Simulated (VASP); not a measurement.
# Ni (P6/mmm) in VASP: further runs

Runs on Ni. Level: r2SCAN. Tasks: single point.

Program: VASP 6.6.1. These are calculated values, not measurements. Logs are shortened: lines on timing, memory, paths and dates and some standing lists are left out, and cuts for length are marked.

## 1. The cell of the first run

The structure is hexagonal, space group P6/mmm (No. 191). Conventional cell: a = 3.939 Å, b = 3.939 Å, c = 2.367 Å, α = 90.00°, β = 90.00°, γ = 120.00°. Within 3.1 Å of Ni (site symmetry 6/mmm) lie 14 Ni at 2.37 to 2.56 Å. Ni (site symmetry -6m2) has 11 Ni at 2.27 to 2.56 Å within 3.0 Å.

This isn't the form of Ni at room conditions, which is fcc.

## 2. Single point, r2SCAN

Input file POSCAR:

```
Ni
1.0
    3.9392869098      0.0000000000      0.0000000000
   -1.9696434549      3.4115225367      0.0000000000
    0.0000000000      0.0000000000      2.3668448275
Ni
3
Direct
    1.0000000000      0.0000000000      0.0000000000
    0.3333333333      0.6666666667      0.5000000000
    0.6666666667      0.3333333333      0.5000000000
```

Input file INCAR.step1:

```
SYSTEM = Ni
PREC = Accurate
ENCUT = 520
ISMEAR = -1
SIGMA = 0.1
LREAL = .False.
LASPH = .True.
NELM = 80
NBANDS = 22
GGA = PE
ALGO = Normal
EDIFF = 1E-4
LWAVE = .True.
LCHARG = .False.
```

Input file INCAR.step2:

```
SYSTEM = Ni
PREC = Accurate
ENCUT = 520
EDIFF = 1E-6
ISMEAR = -1
SIGMA = 0.1
LREAL = .False.
LASPH = .True.
NELM = 80
ALGO = Normal
ISIF = 2
LWAVE = .False.
LCHARG = .False.
METAGGA = R2SCAN
LMIXTAU = .True.
NBANDS = 22
ISTART = 1
```

Input file KPOINTS:

```
regular mesh
0
Gamma
  12 12 17
  0 0 0
```

Potentials or basis: VASP PAW PBE potentials, release 64 (Ni).

Launch:

```console
> cat potpaw_PBE.64/Ni/POTCAR > POTCAR
> cp INCAR.step1 INCAR
> mpirun -np 1 vasp_std > vasp.out
> cp INCAR.step2 INCAR
> mpirun -np 1 vasp_std > vasp.out
```

OUTCAR:

```text
SYSTEM = Ni
   PREC = Accurate
   ENCUT = 520
   EDIFF = 1E-6
   ISMEAR = -1
   LREAL = .False.
   LASPH = .True.
   NELM = 80
   ISIF = 2
   METAGGA = R2SCAN
   ISTART = 1

 ion  position               nearest neighbor table
   1  0.000  0.000  0.000-   2 2.56   3 2.56   2 2.56   3 2.56   3 2.56   3 2.56   2 2.56   2 2.56
                             3 2.56   3 2.56   2 2.56   2 2.56
   2  0.333  0.667  0.500-   3 2.27   3 2.27   3 2.27   1 2.56   1 2.56   1 2.56   1 2.56   1 2.56
                             1 2.56
   3  0.667  0.333  0.500-   2 2.27   2 2.27   2 2.27   1 2.56   1 2.56   1 2.56   1 2.56   1 2.56
                             1 2.56

  LATTYP: Found a hexagonal cell.
 ALAT       =     3.9392869098
 C/A-ratio  =     0.6008307802

  Lattice vectors:

 A1 = (   3.9392869098,   0.0000000000,   0.0000000000)
 A2 = (  -1.9696434549,   3.4115225367,   0.0000000000)
 A3 = (   0.0000000000,   0.0000000000,   2.3668448275)

Analysis of symmetry for initial positions (statically):
=====================================================================
 Subroutine PRICEL returns:
 Original cell was already a primitive cell.

 Routine SETGRP: Setting up the symmetry group for a
 hexagonal supercell.

 Subroutine GETGRP returns: Found 24 space group operations
 (whereof 24 operations were pure point group operations)
 out of a pool of 24 trial point group operations.

The static configuration has the point symmetry D_6h.

Analysis of symmetry for dynamics (positions and initial velocities):
=====================================================================
 Subroutine PRICEL returns:
 Original cell was already a primitive cell.

 Routine SETGRP: Setting up the symmetry group for a
 hexagonal supercell.

 Subroutine GETGRP returns: Found 24 space group operations
 (whereof 24 operations were pure point group operations)
 out of a pool of 24 trial point group operations.

The dynamic configuration has the point symmetry D_6h.

 Subroutine INISYM returns: Found 24 space group operations
 (whereof 24 operations are pure point group operations),
 and found     1 'primitive' translations

----------------------------------------------------------------------------------------

                                     Primitive cell

  volume of cell :      31.8079

  direct lattice vectors                    reciprocal lattice vectors
     3.939286910  0.000000000  0.000000000     0.253853051  0.146562127  0.000000000
    -1.969643455  3.411522537  0.000000000     0.000000000  0.293124254  0.000000000
     0.000000000  0.000000000  2.366844828     0.000000000  0.000000000  0.422503406

  length of vectors
     3.939286910  3.939286910  2.366844828     0.293124254  0.293124254  0.422503406

  position of ions in fractional coordinates (direct lattice)
     0.000000000  0.000000000  0.000000000
     0.333333333  0.666666667  0.500000000
     0.666666667  0.333333333  0.500000000

  ion indices of the primitive-cell ions
   primitive index   ion index
                 1           1
                 2           2
                 3           3

----------------------------------------------------------------------------------------

 KPOINTS: regular mesh

Automatic generation of k-mesh.
 Grid dimensions read from file:
 generate k-points for:   12   12   17

 Generating k-lattice:

  Cartesian coordinates                     Fractional coordinates (reciprocal lattice)
     0.021154421  0.012213511  0.000000000     0.083333333  0.000000000  0.000000000
     0.000000000  0.024427021  0.000000000     0.000000000  0.083333333  0.000000000
     0.000000000  0.000000000  0.024853142     0.000000000  0.000000000  0.058823529

  Length of vectors
     0.024427021  0.024427021  0.024853142

  Shift w.r.t. Gamma in fractional coordinates (k-lattice)
     0.000000000  0.000000000  0.000000000

 Subroutine IBZKPT returns following result:
 ===========================================

 Found    171 irreducible k-points:

 Following reciprocal coordinates:
            Coordinates               Weight
  0.000000  0.000000  0.000000      1.000000
  0.083333 -0.000000  0.000000      6.000000
  0.166667 -0.000000  0.000000      6.000000
  0.250000 -0.000000  0.000000      6.000000
  0.333333 -0.000000  0.000000      6.000000
  0.416667 -0.000000  0.000000      6.000000
[... 16 lines left out ...]
  0.250000 -0.000000  0.058824     12.000000
  0.333333 -0.000000  0.058824     12.000000
 [... further k-points ...]
   k-points           NKPTS =    171   k-points in BZ     NKDIM =    171   number of bands    NBANDS=     22
   number of dos      NEDOS =    301   number of ions     NIONS =      3
   total plane-waves  NPLWV =  16200
   dimension x,y,z NGX =    30 NGY =   30 NGZ =   18
   dimension x,y,z NGXF=    60 NGYF=   60 NGZF=   36
   ions per type =               3
   NGX,Y,Z   is equivalent  to a cutoff of  12.66, 12.66, 12.64 a.u.
   NGXF,Y,Z  is equivalent  to a cutoff of  25.32, 25.32, 25.29 a.u.
 SYSTEM =  Ni
   PREC   = accura    normal or accurate (medium, high low for compatibility)
   ISTART =      1    job   : 0-new  1-cont  2-samecut
   ICHARG =      0    charge: 1-file 2-atom 10-const
   ISPIN  =      1    spin polarized calculation?
   LNONCOLLINEAR =      F non collinear calculations
   LSORBIT =      F    spin-orbit coupling
   LASPH  =      T    aspherical Exc in radial PAW
   ENCUT  =  520.0 eV  38.22 Ry    6.18 a.u.   7.32  7.32  4.40*2*pi/ulx,y,z
   NELM   =     80;   NELMIN=  2; NELMDL=  0     # of ELM steps
   EDIFF  = 0.1E-05   stopping-criterion for ELM
   LREAL  =      F    real-space projection
   EDIFFG = 0.1E-04   stopping-criterion for IOM
   NSW    =      0    number of steps for IOM
   IBRION =     -1    ionic relax: 0-MD 1-quasi-New 2-CG
   NFREE  =      0    steps in history (QN), initial steepest desc. (CG)
   ISIF   =      2    stress and relaxation
   ISYM   =      2    0-nonsym 1-usesym 2-fastsym
   POTIM  = 0.5000    time-step for ionic-motion
   TEBEG  =    0.0;   TEEND  =   0.0 temperature during run
   PSTRESS=    0.0 pullay stress
   NELECT =      30.0000    total number of electrons
   NUPDOWN=      -1.0000    fix difference up-down
   EMIN   =  10.00;   EMAX   =-10.00  energy-range for DOS
   EFERMI =   0.00;   METHOD = LEGACY
   ISMEAR =    -1;   SIGMA  =   0.10  broadening in eV -4-tet -1-fermi 0-gaus
   EFERMI_NEDOS =   21; number of points for ismear=-14 and -15
   IALGO  =     38    algorithm
   IMIX   =      4    mixing-type and parameters
     AMIX     =   0.40;   BMIX     =  1.00
     AMIX_MAG =   1.60;   BMIX_MAG =  1.00
  volume/ion in A,a.u.               =      10.60        71.55
  Fermi-wavevector in a.u.,A,eV,Ry     =   1.605474  3.033907 35.069668  2.577548
  Thomas-Fermi vector in A             =   2.701815
   LORBIT       =      0    0 simple, 1 ext, 2 COOP (PROOUT), +10 PAW based schemes
   METAGGA = R2SCAN    functional components
   LHFCALC =     F    Hartree Fock is set to
   AEXX    =    0.0000 exact exchange contribution
   IVDW    =     0    specifies the selected vdW correction
   LEPSILON=     F    determine dielectric tensor
   LRPA    =     F    only Hartree local field effects (RPA)
 non-spin polarized calculation
  energy-cutoff  :      520.00
  volume of cell :       31.81
 maximum number of plane-waves:       891
 NGX is ok and might be reduce to    30
   NGX = 15   NGY = 15   NGZ =  9

 number of electron      30.0000002 magnetization

 Free energy of the ion-electron system (eV)
  ---------------------------------------------------
  ext. energy  EPLUGINS =         0.00000000
  ---------------------------------------------------
  free energy    TOTEN  =       -35.28134134 eV

  energy without entropy =      -35.04490380  energy(sigma->0) =      -35.16312257

 E-fermi :   9.3681     XC(G=0): -14.5135

 val. band max:        9.3670126076   @ k =   0.3333   0.2500   0.2353
 cond. band min:       9.3710323129   @ k =   0.3333   0.2500   0.4118
 fundamental gap:      0.0040197053
 Fermi energy:         9.3680893701

 k-point     1 :       0.0000    0.0000    0.0000
  band No.  band energies     occupation
      1       0.0182      2.00000
      2       5.2880      2.00000
      3       6.4429      2.00000
      4       6.4429      2.00000
      5       6.4740      2.00000
      6       6.4740      2.00000
[... 14 lines left out ...]
     21      18.6953      0.00000
     22      18.8366      0.00000

 k-point     2 :       0.0833   -0.0000    0.0000
  band No.  band energies     occupation
      1       0.1188      2.00000
      2       5.2920      2.00000
      3       6.1586      2.00000
      4       6.2951      2.00000
      5       6.4804      2.00000
      6       6.7161      2.00000
[... 14 lines left out ...]
     21      19.2166      0.00000
     22      19.5901      0.00000

 k-point     3 :       0.1667   -0.0000    0.0000
  band No.  band energies     occupation
      1       0.4175      2.00000
      2       5.2626      2.00000
      3       5.8308      2.00000
      4       6.2197      2.00000
      5       6.2674      2.00000
      6       6.8678      2.00000
[... 14 lines left out ...]
     21      20.2120      0.00000
     22      21.5566      0.00000

 k-point     4 :       0.2500   -0.0000    0.0000
  band No.  band energies     occupation
      1       0.9040      2.00000
      2       5.0889      2.00000
      3       5.5275      2.00000
      4       6.0591      2.00000
      5       6.2199      2.00000
      6       6.8336      2.00000
[... 14 lines left out ...]
     21      21.5386      0.00000
     22      23.8824      0.00000

 k-point     5 :       0.3333   -0.0000    0.0000
  band No.  band energies     occupation
      1       1.5594      2.00000
      2       4.7650      2.00000
      3       5.0654      2.00000
      4       6.0759      2.00000
      5       6.2770      2.00000
      6       6.7310      2.00000
[... 417 lines left out ...]
 k-point    22 :       0.1667   -0.0000    0.0588
  band No.  band energies     occupation
      1       0.5193      2.00000
      2       5.3278      2.00000
      3       5.8439      2.00000
      4       6.2065      2.00000
      5       6.2663      2.00000
      6       6.9128      2.00000
[... 14 lines left out ...]
     21      20.2646      0.00000
     22      21.6326      0.00000

 k-point    23 :       0.2500   -0.0000    0.0588
  band No.  band energies     occupation
      1       1.0032      2.00000
      2       5.1519      2.00000
      3       5.5695      2.00000
      4       6.0596      2.00000
      5       6.2132      2.00000
      6       6.8813      2.00000
[... 14 lines left out ...]
     21      21.5999      0.00000
     22      23.9656      0.00000

 k-point    24 :       0.3333   -0.0000    0.0588
  band No.  band energies     occupation
      1       1.6547      2.00000
      2       4.8318      2.00000
      3       5.1153      2.00000
      4       6.0913      2.00000
      5       6.2745      2.00000
      6       6.7778      2.00000
[... 14 lines left out ...]
     21      23.2113      0.00000
     22      26.3906      0.00000

 [... further k-points ...]

------------------------ aborting loop because EDIFF is reached ----------------------------------------

  FORCE on cell =-STRESS in cart. coord.  units (eV):
  Direction    XX          YY          ZZ          XY          YZ          ZX
  --------------------------------------------------------------------------------------
  -------------------------------------------------------------------------------------
  Total        0.1420938      0.1420938      0.1244401     -0.0000000      0.0000000      0.0000000
  in kB        7.1573161      7.1573161      6.2680894     -0.0000000      0.0000000      0.0000000
  external PRESSURE =       6.8609072 kB  Pullay stress =       0.0000000 kB

 VOLUME and BASIS-vectors are now :
 -----------------------------------------------------------------------------
  energy-cutoff  :      520.00
  volume of cell :       31.81
      direct lattice vectors                 reciprocal lattice vectors
     3.939286910  0.000000000  0.000000000     0.253853051  0.146562127  0.000000000
    -1.969643455  3.411522537  0.000000000     0.000000000  0.293124254  0.000000000
     0.000000000  0.000000000  2.366844828     0.000000000  0.000000000  0.422503406

 POSITION                                       TOTAL-FORCE (eV/Angst)
 -----------------------------------------------------------------------------------
      0.00000      0.00000      0.00000        -0.000000      0.000000      0.000000
     -0.00000      2.27435      1.18342         0.000000      0.000000      0.000000
      1.96964      1.13717      1.18342        -0.000000      0.000000      0.000000
 -----------------------------------------------------------------------------------
    total drift:                               -0.000000      0.000000      0.000000

  FREE ENERGIE OF THE ION-ELECTRON SYSTEM (eV)
  ---------------------------------------------------
  free  energy   TOTEN  =       -35.2813413376 eV

  energy  without entropy=      -35.0449038006  energy(sigma->0) =      -35.16312257
```

It took 7.5 min on 1 thread of Intel Xeon 8259CL, shared host; peak memory 0.22 GiB.

Results:

```
Free energy            : -35.2813 eV
Pressure               : 0.7 GPa
Band gap on the k mesh : zero (bands 15 and 16 overlap by 0.73 eV)
```

Caveat: the PAW data sets were made with another functional, which shifts forces and pressure a little; the run has no spin polarisation.

[end of part 1 of 2]
